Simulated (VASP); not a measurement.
# W (Im-3m) in VASP: further runs

Runs on W. Level: LDA. Tasks: single point.

Everything below comes from runs of VASP 6.6.1. Logs are shortened: lines on timing, memory, paths and dates and some standing lists are left out, and cuts for length are marked.

## 1. The cell of the first run

Symmetry: Im-3m, No. 229, cubic system. The conventional cell has a = 3.136 Å, b = 3.136 Å, c = 3.136 Å, α = 90.00°, β = 90.00°, γ = 90.00°. Within 3.6 Å of W (site symmetry m-3m) lie 14 W at 2.72 to 3.14 Å.

## 2. Single point, LDA

Input file INCAR:

```
SYSTEM = W
PREC     = Accurate       ! precision mode
ENCUT    = 500            ! plane-wave cutoff, eV
EDIFF    = 1E-6           ! SCF threshold, eV
ISMEAR   = 0              ! smearing method
SIGMA    = 0.1            ! smearing width, eV
LREAL    = .False.        ! projectors in reciprocal space
LASPH    = .True.         ! aspherical terms in the spheres
NELM     = 120            ! most SCF steps
ALGO     = Normal         ! electronic algorithm
ISIF     = 2              ! what is computed and relaxed
LWAVE    = .False.        ! write WAVECAR
LCHARG   = .True.         ! write CHGCAR
LELF     = .True.         ! ELF
LVHAR    = .True.       
NBANDS   = 13             ! bands
GGA_COMPAT= .False.
```

Input file KPOINTS:

```
Automatic mesh
0
Gamma
  18 18 18
  0 0 0
```

Input file POSCAR:

```
W
1.0
   -1.5680780671      1.5680780671      1.5680780671
    1.5680780671     -1.5680780671      1.5680780671
    1.5680780671      1.5680780671     -1.5680780671
W
1
Direct
    0.0000000000      0.0000000000      0.0000000000
```

Potentials or basis: VASP PAW LDA potentials, release 64 (W_sv).

Launch:

```sh
$ cat potpaw_LDA.64/W_sv/POTCAR > POTCAR
$ mpirun -np 1 vasp_std > vasp.out
```

OUTCAR:

```text
SYSTEM = W
   PREC = Accurate
   ENCUT = 500
   EDIFF = 1E-6
   ISMEAR = 0
   LREAL = .False.
   LASPH = .True.
   NELM = 120
   ISIF = 2

 ion  position               nearest neighbor table
   1  0.000  0.000  0.000-

  LATTYP: Found a body centered cubic cell.
 ALAT       =     3.1361561342

  Lattice vectors:

 A1 = (  -1.5680780671,   1.5680780671,   1.5680780671)
 A2 = (   1.5680780671,  -1.5680780671,   1.5680780671)
 A3 = (   1.5680780671,   1.5680780671,  -1.5680780671)

Analysis of symmetry for initial positions (statically):
=====================================================================
 Subroutine PRICEL returns:
 Original cell was already a primitive cell.

 Routine SETGRP: Setting up the symmetry group for a
 body centered cubic supercell.

 Subroutine GETGRP returns: Found 48 space group operations
 (whereof 48 operations were pure point group operations)
 out of a pool of 48 trial point group operations.

The static configuration has the point symmetry O_h .

Analysis of symmetry for dynamics (positions and initial velocities):
=====================================================================
 Subroutine PRICEL returns:
 Original cell was already a primitive cell.

 Routine SETGRP: Setting up the symmetry group for a
 body centered cubic supercell.

 Subroutine GETGRP returns: Found 48 space group operations
 (whereof 48 operations were pure point group operations)
 out of a pool of 48 trial point group operations.

The dynamic configuration has the point symmetry O_h .

 Subroutine INISYM returns: Found 48 space group operations
 (whereof 48 operations are pure point group operations),
 and found     1 'primitive' translations

----------------------------------------------------------------------------------------

                                     Primitive cell

  volume of cell :      15.4228

  direct lattice vectors                    reciprocal lattice vectors
    -1.568078067  1.568078067  1.568078067     0.000000000  0.318861676  0.318861676
     1.568078067 -1.568078067  1.568078067     0.318861676  0.000000000  0.318861676
     1.568078067  1.568078067 -1.568078067     0.318861676  0.318861676  0.000000000

  length of vectors
     2.715990882  2.715990882  2.715990882     0.450938506  0.450938506  0.450938506

  position of ions in fractional coordinates (direct lattice)
     0.000000000  0.000000000  0.000000000

  ion indices of the primitive-cell ions
   primitive index   ion index
                 1           1

----------------------------------------------------------------------------------------

 KPOINTS: Automatic mesh

Automatic generation of k-mesh.
 Grid dimensions read from file:
 generate k-points for:   18   18   18

 Generating k-lattice:

  Cartesian coordinates                     Fractional coordinates (reciprocal lattice)
     0.000000000  0.017714538  0.017714538     0.055555556  0.000000000  0.000000000
     0.017714538  0.000000000  0.017714538     0.000000000  0.055555556  0.000000000
     0.017714538  0.017714538  0.000000000     0.000000000  0.000000000  0.055555556

  Length of vectors
     0.025052139  0.025052139  0.025052139

  Shift w.r.t. Gamma in fractional coordinates (k-lattice)
     0.000000000  0.000000000  0.000000000

 Subroutine IBZKPT returns following result:
 ===========================================

 Found    195 irreducible k-points:

 Following reciprocal coordinates:
            Coordinates               Weight
  0.000000  0.000000  0.000000      1.000000
  0.055556  0.000000  0.000000     12.000000
  0.111111  0.000000  0.000000     12.000000
  0.166667  0.000000  0.000000     12.000000
  0.222222  0.000000  0.000000     12.000000
  0.277778  0.000000  0.000000     12.000000
[... 16 lines left out ...]
  0.333333  0.111111  0.000000     48.000000
  0.388889  0.111111  0.000000     48.000000
 [... further k-points ...]
   k-points           NKPTS =    195   k-points in BZ     NKDIM =    195   number of bands    NBANDS=     13
   number of dos      NEDOS =    301   number of ions     NIONS =      1
   total plane-waves  NPLWV =   8000
   dimension x,y,z NGX =    20 NGY =   20 NGZ =   20
   dimension x,y,z NGXF=    40 NGYF=   40 NGZF=   40
   ions per type =               1
   NGX,Y,Z   is equivalent  to a cutoff of  12.24, 12.24, 12.24 a.u.
   NGXF,Y,Z  is equivalent  to a cutoff of  24.48, 24.48, 24.48 a.u.
 SYSTEM =  W
   PREC   = accura    normal or accurate (medium, high low for compatibility)
   ISTART =      0    job   : 0-new  1-cont  2-samecut
   ICHARG =      2    charge: 1-file 2-atom 10-const
   ISPIN  =      1    spin polarized calculation?
   LNONCOLLINEAR =      F non collinear calculations
   LSORBIT =      F    spin-orbit coupling
   LASPH  =      T    aspherical Exc in radial PAW
   ENCUT  =  500.0 eV  36.75 Ry    6.06 a.u.   4.95  4.95  4.95*2*pi/ulx,y,z
   NELM   =    120;   NELMIN=  2; NELMDL= -5     # of ELM steps
   EDIFF  = 0.1E-05   stopping-criterion for ELM
   LREAL  =      F    real-space projection
   EDIFFG = 0.1E-04   stopping-criterion for IOM
   NSW    =      0    number of steps for IOM
   IBRION =     -1    ionic relax: 0-MD 1-quasi-New 2-CG
   NFREE  =      0    steps in history (QN), initial steepest desc. (CG)
   ISIF   =      2    stress and relaxation
   ISYM   =      2    0-nonsym 1-usesym 2-fastsym
   POTIM  = 0.5000    time-step for ionic-motion
   TEBEG  =    0.0;   TEEND  =   0.0 temperature during run
   PSTRESS=    0.0 pullay stress
   NELECT =      14.0000    total number of electrons
   NUPDOWN=      -1.0000    fix difference up-down
   EMIN   =  10.00;   EMAX   =-10.00  energy-range for DOS
   EFERMI =   0.00;   METHOD = LEGACY
   ISMEAR =     0;   SIGMA  =   0.10  broadening in eV -4-tet -1-fermi 0-gaus
   EFERMI_NEDOS =   21; number of points for ismear=-14 and -15
   IALGO  =     38    algorithm
   IMIX   =      4    mixing-type and parameters
     AMIX     =   0.40;   BMIX     =  1.00
     AMIX_MAG =   1.60;   BMIX_MAG =  1.00
  volume/ion in A,a.u.               =      15.42       104.08
  Fermi-wavevector in a.u.,A,eV,Ry     =   1.585124  2.995449 34.186233  2.512617
  Thomas-Fermi vector in A             =   2.684636
   LORBIT       =      0    0 simple, 1 ext, 2 COOP (PROOUT), +10 PAW based schemes
   GGA     = CA    functional components
   LHFCALC =     F    Hartree Fock is set to
   AEXX    =    0.0000 exact exchange contribution
   IVDW    =     0    specifies the selected vdW correction
   LEPSILON=     F    determine dielectric tensor
   LRPA    =     F    only Hartree local field effects (RPA)
 non-spin polarized calculation
 Gauss-broadening in eV      SIGMA  =   0.10
  energy-cutoff  :      500.00
  volume of cell :       15.42
 maximum number of plane-waves:       405
   NGX =  9   NGY =  9   NGZ =  9

 number of electron      14.0000004 magnetization

 Free energy of the ion-electron system (eV)
  ---------------------------------------------------
  ext. energy  EPLUGINS =         0.00000000
  ---------------------------------------------------
  free energy    TOTEN  =       -14.10071023 eV

  energy without entropy =      -14.09696272  energy(sigma->0) =      -14.09883648

 E-fermi :  11.7097     XC(G=0): -13.9845

 val. band max:       11.6870734499   @ k =   0.3889   0.0556   0.0556
 cond. band min:      11.7104905192   @ k =  -0.2778   0.3333   0.2222
 fundamental gap:      0.0234170693
 Fermi energy:        11.7096808630

 k-point     1 :       0.0000    0.0000    0.0000
  band No.  band energies     occupation
      1     -61.9932      2.00000
      2     -25.7571      2.00000
      3     -25.7571      2.00000
      4     -25.7571      2.00000
      5       2.0294      2.00000
      6      10.4138      2.00000
      7      10.4138      2.00000
      8      10.4138      2.00000
      9      13.9746      0.00000
     10      13.9746      0.00000
     11      26.3590      0.00000
     12      26.3590      0.00000
     13      26.3590      0.00000

 k-point     2 :       0.0556    0.0000    0.0000
  band No.  band energies     occupation
      1     -61.9885      2.00000
      2     -25.8043      2.00000
      3     -25.7717      2.00000
      4     -25.7574      2.00000
      5       2.1853      2.00000
      6      10.3189      2.00000
      7      10.3938      2.00000
      8      10.5641      2.00000
      9      13.8199      0.00000
     10      13.9752      0.00000
     11      26.4940      0.00000
     12      26.6217      0.00000
     13      26.7502      0.00000

 k-point     3 :       0.1111    0.0000    0.0000
  band No.  band energies     occupation
      1     -61.9750      2.00000
      2     -25.9385      2.00000
      3     -25.8134      2.00000
      4     -25.7582      2.00000
      5       2.6344      2.00000
      6      10.0568      2.00000
      7      10.3056      2.00000
      8      11.0098      2.00000
      9      13.4911      0.00000
     10      13.9848      0.00000
     11      26.8365      0.00000
     12      27.3855      0.00000
     13      27.7552      0.00000
[... 305 lines left out ...]
 k-point    23 :       0.3333    0.1111    0.0000
  band No.  band energies     occupation
      1     -61.8497      2.00000
      2     -27.0043      2.00000
      3     -26.2124      2.00000
      4     -25.8282      2.00000
      5       5.7833      2.00000
      6       8.3149      2.00000
      7      10.4909      2.00000
      8      13.6859      0.00000
      9      14.8989      0.00000
     10      17.3130      0.00000
     11      24.1090      0.00000
     12      25.3790      0.00000
     13      30.0507      0.00000

 k-point    24 :       0.3889    0.1111    0.0000
  band No.  band energies     occupation
      1     -61.8368      2.00000
      2     -27.1021      2.00000
      3     -26.2606      2.00000
      4     -25.8300      2.00000
      5       5.7493      2.00000
      6       8.1695      2.00000
      7      11.2693      2.00000
      8      13.7719      0.00000
      9      15.1553      0.00000
     10      18.4054      0.00000
     11      23.0534      0.00000
     12      24.5082      0.00000
     13      29.0105      0.00000

 [... further k-points ...]
[... 5 lines left out ...]
  --------------------------------------------------------------------------------------
  -------------------------------------------------------------------------------------
  Total        0.1787896      0.1787896      0.1787896     -0.0000000     -0.0000000      0.0000000
  in kB       18.5733294     18.5733294     18.5733294     -0.0000000     -0.0000000      0.0000000
  external PRESSURE =      18.5733294 kB  Pullay stress =       0.0000000 kB

 VOLUME and BASIS-vectors are now :
 -----------------------------------------------------------------------------
  energy-cutoff  :      500.00
  volume of cell :       15.42
      direct lattice vectors                 reciprocal lattice vectors
    -1.568078067  1.568078067  1.568078067     0.000000000  0.318861676  0.318861676
     1.568078067 -1.568078067  1.568078067     0.318861676  0.000000000  0.318861676
     1.568078067  1.568078067 -1.568078067     0.318861676  0.318861676  0.000000000

 POSITION                                       TOTAL-FORCE (eV/Angst)
 -----------------------------------------------------------------------------------
      0.00000      0.00000      0.00000        -0.000000      0.000000      0.000000
 -----------------------------------------------------------------------------------
    total drift:                                0.000000     -0.000000      0.000000

  FREE ENERGIE OF THE ION-ELECTRON SYSTEM (eV)
  ---------------------------------------------------
  free  energy   TOTEN  =       -14.1007102286 eV

  energy  without entropy=      -14.0969627234  energy(sigma->0) =      -14.09883648
```

Run time: 16 s. Hardware: 1 thread of Intel Xeon 8481C, shared host; peak memory 0.15 GiB.

Results:

```yaml
Free_energy: -14.1007 eV
Pressure: 1.9 GPa
Band_gap_on_the_k_mesh: zero (bands 7 and 8 overlap by 6.65 eV)
```

Levels at points of the mesh, in eV from the Fermi level:
| k point | band 5 | band 6 | band 7 | band 8 | band 9 | band 10 |
| --- | --- | --- | --- | --- | --- | --- |
| (0.00, 0.00, 0.00) | -9.68 | -1.30 | -1.30 | -1.30 | 2.26 | 2.26 |
| (0.50, 0.00, 0.00) | -6.42 | -3.71 | 0.95 | 2.19 | 3.18 | 6.40 |
| (0.50, 0.50, 0.50) | -6.06 | -6.06 | 5.36 | 5.36 | 5.36 | 8.59 |

Caveat: spin-orbit coupling is left out, which moves the levels of the heavy elements.

(Part 1 of 2 ends here.)

The gap in the log of VASP goes by the Fermi energy; the results here count the filled bands.